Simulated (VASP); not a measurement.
# C in VASP: a series of runs, part 2 of 2

VASP 6.6.1. The steps go on from the part before.

## Step 3: Single point, PBE

This run uses another cell than the first one.

The input, INCAR:

```
SYSTEM = C
PREC = Accurate
ENCUT = 520
EDIFF = 1E-6
ISMEAR = 0
SIGMA = 0.1
LREAL = .False.
LASPH = .True.
NELM = 120
ALGO = Normal
ISIF = 2
LWAVE = .False.
LCHARG = .False.
LDIPOL = .True.
IDIPOL = 3
DIPOL = 0.5 0.5 0.500
GGA = PE
NBANDS = 11
GGA_COMPAT = .False.
NELMDL = -8
```

The input, KPOINTS:

```
regular mesh
0
Gamma
  21 21 1
  0 0 0
```

The input, POSCAR:

```
C
1.0
    2.4100000000      0.0000000000      0.0000000000
   -1.2050000000      2.0871212231      0.0000000000
    0.0000000000      0.0000000000     28.0000000000
C
2
Direct
    0.3333333333      0.6666666667      0.5178571429
    0.6666666667      0.3333333333      0.4821428571
```

Potentials or basis: VASP PAW PBE potentials, release 64 (C).

The run is started by

```console
> cat potpaw_PBE.64/C/POTCAR > POTCAR
> mpirun -np 1 vasp_std > vasp.out
```

OUTCAR:

```text
SYSTEM = C
   PREC = Accurate
   ENCUT = 520
   EDIFF = 1E-6
   ISMEAR = 0
   LREAL = .False.
   LASPH = .True.
   NELM = 120
   ISIF = 2
   GGA = PE
   NELMDL = -8

 ion  position               nearest neighbor table
   1  0.333  0.667  0.518-   2 1.71   2 1.71   2 1.71
   2  0.667  0.333  0.482-   1 1.71   1 1.71   1 1.71

  LATTYP: Found a hexagonal cell.
 ALAT       =     2.4100000000
 C/A-ratio  =    11.6182572614

  Lattice vectors:

 A1 = (   2.4100000000,   0.0000000000,   0.0000000000)
 A2 = (  -1.2050000000,   2.0871212231,   0.0000000000)
 A3 = (   0.0000000000,   0.0000000000,  28.0000000000)

Analysis of symmetry for initial positions (statically):
=====================================================================
 Subroutine PRICEL returns:
 Original cell was already a primitive cell.

 Routine SETGRP: Setting up the symmetry group for a
 hexagonal supercell.

 Subroutine GETGRP returns: Found 12 space group operations
 (whereof 12 operations were pure point group operations)
 out of a pool of 24 trial point group operations.

The static configuration has the point symmetry D_3d.

Analysis of symmetry for dynamics (positions and initial velocities):
=====================================================================
 Subroutine PRICEL returns:
 Original cell was already a primitive cell.

 Routine SETGRP: Setting up the symmetry group for a
 hexagonal supercell.

 Subroutine GETGRP returns: Found 12 space group operations
 (whereof 12 operations were pure point group operations)
 out of a pool of 24 trial point group operations.

The dynamic configuration has the point symmetry D_3d.

 Subroutine INISYM returns: Found 12 space group operations
 (whereof 12 operations are pure point group operations),
 and found     1 'primitive' translations

----------------------------------------------------------------------------------------

[... 123 lines left out ...]
 non-spin polarized calculation
 Gauss-broadening in eV      SIGMA  =   0.10
  energy-cutoff  :      520.00
  volume of cell :      140.84
 maximum number of plane-waves:      3879
 NGX is ok and might be reduce to    18

 number of electron       8.0000000 magnetization

 dipolmoment           0.000000      0.000000     -0.000000 electrons x Angstroem

 Free energy of the ion-electron system (eV)
  ---------------------------------------------------
  ext. energy  EPLUGINS =         0.00000000
  ---------------------------------------------------
  free energy    TOTEN  =       -11.49445799 eV

  energy without entropy =      -11.48595409  energy(sigma->0) =      -11.49020604

 E-fermi :  -5.0302     XC(G=0):  -1.8711

 val. band max:       -5.0395164904   @ k =   0.3333  -0.0000   0.0000
 cond. band min:      -5.0177503925   @ k =   0.0952   0.0952   0.0000
 fundamental gap:      0.0217660979
 Fermi energy:        -5.0301888170

 k-point     1 :       0.0000    0.0000    0.0000
  band No.  band energies     occupation
      1     -22.3227      2.00000
      2     -12.3400      2.00000
      3      -5.9499      2.00000
      4      -2.2489      0.00000
      5      -2.2488      0.00000
      6       0.7884      0.00000
      7       1.0855      0.00000
      8       1.4005      0.00000
      9       1.6399      0.00000
     10       2.2950      0.00000
     11       2.6891      0.00000
[... 309 lines left out ...]
 k-point    24 :       0.1905    0.0952    0.0000
  band No.  band energies     occupation
      1     -20.5950      2.00000
      2     -10.6923      2.00000
      3      -7.5642      2.00000
      4      -5.1003      1.67850
      5      -4.7040      0.00000
      6       1.8065      0.00000
      7       2.9337      0.00000
      8       3.2347      0.00000
      9       3.4195      0.00000
     10       3.6075      0.00000
     11       3.8240      0.00000

 [... further k-points ...]

------------------------ aborting loop because EDIFF is reached ----------------------------------------

 vacuum level on the upper side and lower side of the slab       (xc-potential included)        -0.009        -0.009

  FORCE on cell =-STRESS in cart. coord.  units (eV):
  Direction    XX          YY          ZZ          XY          YZ          ZX
  --------------------------------------------------------------------------------------
  -------------------------------------------------------------------------------------
  Total        0.2924366      0.2924366     -7.3186992     -0.0000000      0.0000000      0.0000000
  in kB        3.3267459      3.3267459    -83.2571863     -0.0000000      0.0000000      0.0000000
  external PRESSURE =     -25.5345648 kB  Pullay stress =       0.0000000 kB

 VOLUME and BASIS-vectors are now :
 -----------------------------------------------------------------------------
  energy-cutoff  :      520.00
  volume of cell :      140.84
      direct lattice vectors                 reciprocal lattice vectors
     2.410000000  0.000000000  0.000000000     0.414937759  0.239564427  0.000000000
    -1.205000000  2.087121223  0.000000000     0.000000000  0.479128854  0.000000000
     0.000000000  0.000000000 28.000000000     0.000000000  0.000000000  0.035714286

 POSITION                                       TOTAL-FORCE (eV/Angst)
 -----------------------------------------------------------------------------------
     -0.00000      1.39141     14.50000        -0.000000     -0.000000     -7.308251
      1.20500      0.69571     13.50000         0.000000      0.000000      7.308251
 -----------------------------------------------------------------------------------
    total drift:                                0.000000      0.000000      0.000000

  FREE ENERGIE OF THE ION-ELECTRON SYSTEM (eV)
  ---------------------------------------------------
  free  energy   TOTEN  =       -11.4944579941 eV

  energy  without entropy=      -11.4859540886  energy(sigma->0) =      -11.49020604

 vacuum level on the upper side and lower side of the slab         1.287         1.287
```

stdout:

```text
POSCAR found type information on POSCAR C
 POSCAR found :  1 types and       2 ions
 scaLAPACK will be used
 LDA part: xc-table for (Slater+PW92), standard interpolation
 POSCAR, INCAR and KPOINTS ok, starting setup
 FFT: planning ... GRIDC
 FFT: planning ... GRID_SOFT
 FFT: planning ... GRID
 WAVECAR not read
 entering main loop
```

Wall time 2.3 min (1 thread of Intel Xeon 8481C, shared host); peak memory 0.26 GiB.

Results:

| Quantity | Value |
| --- | --- |
| Free energy | -11.4945 eV |
| Largest force | 7.308 eV/Å |
| Band gap on the k mesh | zero (bands 4 and 5 overlap by 3.33 eV) |

Forces on the atoms (eV/Å):
```
C    0.000  0.000 -7.308
C    0.000  0.000  7.308
```

The gap in the log of VASP goes by the Fermi energy; the results here count the filled bands.